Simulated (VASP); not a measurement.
A run of VASP 6.6.1 is set up as follows.

Contents of INCAR:

```
SYSTEM = Al2Ga3Sb5
  PREC = Accurate
  ENCUT = 520
  EDIFF = 1E-6
  ISMEAR = 0
  SIGMA = 0.2
  LREAL = .False.
  LASPH = .True.
  NELM = 80
  ALGO = Normal
  ISIF = 2
  LWAVE = .False.
  LCHARG = .False.
  GGA = PE
  NBANDS = 46
```

Contents of KPOINTS:

```
Automatic mesh
0
Gamma
  6 6 6
  0 0 0
```

POSCAR

```
Al2Ga3Sb5
1.0
    0.0000000000     -4.3982442000      0.0000000000
    4.3982442000      0.0000000000      0.0000000000
   -2.1991221000      2.1991221000     15.5423117000
Al Ga Sb
2 3 5
Direct
    0.8500470000      0.3500470000      0.7000940000
    0.6499530000      0.1499530000      0.2999060000
    0.2500000000      0.7500000000      0.5000000000
    0.4501700000      0.9501700000      0.9003400000
    0.0498300000      0.5498300000      0.0996600000
    0.7000080000      0.7000080000      0.4000160000
    0.2999920000      0.2999920000      0.5999840000
    0.9001240000      0.9001240000      0.8002480000
    0.5000000000      0.5000000000      0.0000000000
    0.0998760000      0.0998760000      0.1997520000
```

Potentials or basis: VASP PAW PBE potentials, release 64 (Al, Ga_d, Sb).

Run with:

```bash
$ cat potpaw_PBE.64/Al/POTCAR potpaw_PBE.64/Ga_d/POTCAR potpaw_PBE.64/Sb/POTCAR > POTCAR
$ mpirun -np 1 vasp_std > vasp.out
```

Problem. Estimate the pressure.

Solution. 0.1 GPa.

Problem. Estimate the band gap on the k mesh.

Solution. 0.24 eV.

Stress tensor (GPa, compression positive):
```
 0.18  0.00  0.00
 0.00  0.18  0.00
 0.00  0.00 -0.01
```

Caveat: semilocal functionals underestimate gaps, and a narrow one can read as zero; spin-orbit coupling is left out, which moves the levels of the heavy elements. A k mesh can miss the band edges.

Timing: the PBE single point behind this (10 atoms in its input) took 4.6 min of wall time on one MPI rank of Intel Xeon Platinum 8488C (Sapphire Rapids). The host was shared, so the time is rough.
